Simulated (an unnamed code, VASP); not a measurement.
Two plane-wave programs on PdSO

Contents of INCAR:

```
ALGO = Normal
DIPOL = 0.5 0.5 0.254
EDIFF = 1E-6
ENCUT = 520
GGA = PE
GGA_COMPAT = F
IDIPOL = 3
ISIF = 2
ISMEAR = 0
IVDW = 12
LASPH = T
LCHARG = F
LDIPOL = T
LREAL = F
LWAVE = F
NBANDS = 18
NELM = 120
NELMDL = -8
PREC = Accurate
SIGMA = 0.1
```

File KPOINTS:

```
k-points
0
Gamma
  9 9 1
```

File POSCAR:

```
PdSO
1.0
    3.8963887995      0.0000000000      0.0000000000
   -1.9481943998      3.3743716833      0.0000000000
    0.0000000000      0.0000000000     20.7454362124
Pd O S
1 1 1
Direct
    0.0000000000      0.0000000000      0.2487209983
    0.3333333333      0.6666666667      0.2951356647
    0.3333333333      0.6666666667      0.2169151785
```

Input for the unnamed code:

```yaml
crystal:
  lattice:
    - [3.8963888133, 0.0, 0.0]
    - [-1.9481944066, 3.3743716953, 0.0]
    - [0.0, 0.0, 20.7454361979]
  atoms:
    - { symbol: Pd, position: [0.0, 0.0, 0.2487209951] }
    - { symbol: O, position: [0.3333333333, 0.6666666667, 0.2951356646] }
    - { symbol: S, position: [0.3333333333, 0.6666666667, 0.2169151787] }
basis:
  ecutwfc: 420
kpoints:
  mp_grid: { grid: [9, 9, 1] }
hamiltonian:
  xc: pbe
  dispersion: d3bj
scf:
  occupations: { method: gaussian, width: 0.1 }
output:
  forces: true
  eigenvalues: true
efield:
  axis: 3
  dipole_correction: true
  ramp_width: 0.04
```

Alike in both runs: task single point; functional PBE; dispersion D3(BJ); k mesh 9 × 9 × 1; occupations gaussian, width 0.1 eV; no spin polarisation.

|  | VASP | unnamed code |
| --- | --- | --- |
| version | VASP 6.6.1 | unnamed code |
| potentials or method | VASP PAW PBE potentials, release 64 (Pd, O, S) | scalar-relativistic, plane waves, PAW |
| plane-wave cutoff (eV) | 520 | 420 |
| valence electrons in the cell | 22 | 30 |

VASP gave:

* gap on the k mesh at the Fermi level (eV): none
* rms of the force components (eV/Å): 0.033

Task: Estimate the unnamed code's values.

Result: gap on the k mesh at the Fermi level (eV): none; rms of the force components (eV/Å): 0.012.

Atom by atom the forces differ by 0.024 eV/Å (rms over components). A gap of «none» marks a metal or a gap that the smearing closes. VASP's potentials hold 22 valence electrons a cell and the unnamed code's 30, so a difference there can come from the potentials and not from the codes.

Time and hardware:

- unnamed code: 1.6 s of wall time on 1 thread of an AMD EPYC 9R45 (Zen 5), started by `dft run input.yaml --threads 1 --pin off --max-ram 3072MiB --backend cpu --events-out ev --progress --plain --runs-dir out`.

Each run was timed once on a shared host, so it is rough. A run may also have computed things that aren't shown. The unnamed code was a development build. These times show the scale of the cost.
